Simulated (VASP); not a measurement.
Runs of VASP 6.6.1 on CsCl. The structure is that of space group P4/mmm (No. 123), or close to it. The cells are those of the table. 

```tsv
cell	gap on the mesh (eV)	pressure (GPa)
a = 3.793, b = 3.793, c = 4.453 Å, 2 atoms	5.23	2.4
a = 4.123, b = 4.123, c = 3.793 Å, 2 atoms	5.44	2.3
a = 3.958, b = 3.958, c = 4.288 Å, 2 atoms	(c)	1.2
a = 3.793, b = 3.793, c = 4.123 Å, 2 atoms	(b)	5.3
a = 3.793, b = 3.793, c = 4.288 Å, 2 atoms	(a)	3.7
```

Alike in all rows: task single point; level r2SCAN; potentials or basis VASP PAW PBE potentials, release 64 (Cs_sv, Cl); no spin polarisation; k mesh 6 × 6 × 6; cutoff (eV) 550; smearing gaussian 0.05 eV.

Problem. Estimate the missing entries.

Solution. (a) 5.35; (b) 5.41; (c) 5.60.

Caveats: the PAW data sets were made with another functional, which shifts forces and pressure a little; spin-orbit coupling is left out, which moves the levels of the heavy elements; the cell stands under pressure (at least some runs); the stress differs along the axes, from -1 to 4 GPa (at least some runs).

A k mesh can miss the band edges, and the runs leave out spin-orbit coupling on Cs.

Cost: 5 timed runs behind this (r2SCAN single point; inputs of 2 atoms) needed 2.2 to 3.7 min of wall time each (median 3.6 min), on one MPI rank of Intel Xeon 8259CL. Launch command: `mpirun -np 1 vasp_std > vasp.out`. The hosts were shared with other jobs, which can slow a run.
